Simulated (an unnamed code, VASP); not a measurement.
# CdF2: VASP beside the unnamed code

Contents of INCAR:

```
ALGO = Normal
EDIFF = 1E-6
ENCUT = 700
GGA = PE
GGA_COMPAT = F
ISIF = 2
ISMEAR = 0
LASPH = T
LCHARG = T
LELF = T
LREAL = F
LVHAR = T
LWAVE = F
NBANDS = 24
NELM = 120
PREC = Accurate
SIGMA = 0.05
```

Contents of KPOINTS:

```
k-points
0
Gamma
  8 8 8
```

Contents of POSCAR:

```
CdF2
1.0
   -0.3014297579      2.7402705265      2.6306597054
    2.7402705265     -0.3014297579      2.6306597054
    2.4388407686      2.4388407686      0.0000000000
Cd F
1 2
Direct
    0.0000000000      0.0000000000      0.0000000000
    0.2500000000      0.2500000000      0.2500000000
    0.7500000000      0.7500000000      0.7500000000
```

Input for the unnamed code:

```yaml
crystal:
  lattice:
    - [-0.3014297579, 2.7402705265, 2.6306597054]
    - [2.7402705265, -0.3014297579, 2.6306597054]
    - [2.4388407686, 2.4388407686, 0.0]
  atoms:
    - { symbol: Cd, position: [0.0, 0.0, 0.0] }
    - { symbol: F, position: [0.25, 0.25, 0.25] }
    - { symbol: F, position: [0.75, 0.75, 0.75] }
basis:
  ecutwfc: 520.0
kpoints:
  mp_grid: { grid: [8, 8, 8] }
hamiltonian:
  xc: pbe
  pseudopotentials: { kind: paw }
scf:
  occupations: { method: gaussian, width: 0.05 }
output:
  forces: true
  stress: true
  eigenvalues: true
```

Change from the starting cell: engineering shear strain xy -0.2200, normal strain along z -0.0400.

Alike in both runs: task single point; functional PBE; k mesh 8 × 8 × 8; occupations gaussian, width 0.05 eV; no spin polarisation.

|  | VASP | unnamed code |
| --- | --- | --- |
| version | VASP 6.6.1 | unnamed code |
| potentials or method | VASP PAW PBE potentials, release 64 (Cd_sv_GW, F) | scalar-relativistic, plane waves, PAW |
| plane-wave cutoff (eV) | 700 | 520 |
| valence electrons in the cell | 34 | 34 |

The unnamed code gave:

* gap on the k mesh at the Fermi level (eV): 2.95
* least direct gap on the mesh (eV): 3.17
* pressure (GPa): 10.9
* traceless stress, the component that is largest in VASP (GPa): 8.22
* rms of the force components (eV/Å): 0.349

Q: What did VASP give for the same quantities?

A: gap on the k mesh at the Fermi level (eV): 2.94; least direct gap on the mesh (eV): 3.15; pressure (GPa): 10.5; traceless stress, the component that is largest in VASP (GPa): 8.44; rms of the force components (eV/Å): 0.355.

Atom by atom the forces differ by 0.006 eV/Å (rms over components). The functional is the same, so the differences come from potentials, cutoffs and numerics.

Cost of the runs:

- unnamed code: 8.8 s of wall time on 1 thread of an Arm Neoverse N1, started by `dft run input.yaml --threads 1 --pin off --max-ram 2048MiB --backend cpu --events-out ev --progress --plain --runs-dir out`.

Each time is that of a single run on a shared host, so it is rough. A time includes anything else that the run computed. The unnamed code was a development build. These times show the scale of the cost.
